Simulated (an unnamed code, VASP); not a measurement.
# Na: VASP beside the unnamed code

```xyz
1
Lattice="0.0000 2.5584 2.5584 2.5584 0.0000 2.5584 2.5584 2.5584 0.0000" Properties=species:S:1:pos:R:3 pbc="T T T"
Na    0.0000    0.0000    0.0000
```

Alike in both runs: task single point; functional LDA; k mesh 12 × 12 × 12; occupations fermi-dirac, width 0.1 eV; no spin polarisation.

|  | VASP | unnamed code |
| --- | --- | --- |
| version | VASP 6.6.1 | unnamed code |
| potentials or method | VASP PAW LDA potentials, release 64 (Na_pv), cutoff 520 eV | plane waves (420 eV) with PAW, scalar-relativistic |
| valence electrons in the cell | 7 | 9 |

|  | VASP | unnamed code | unnamed code less VASP |
| --- | --- | --- | --- |
| pressure (GPa) | 0.0 | 0.0 | +0.01 |

LDA's correlation is that of Perdew and Zunger in VASP and of Perdew and Wang (1992) in the unnamed code. VASP's potentials hold 7 valence electrons a cell and the unnamed code's 9, so a difference there can come from the potentials and not from the codes.
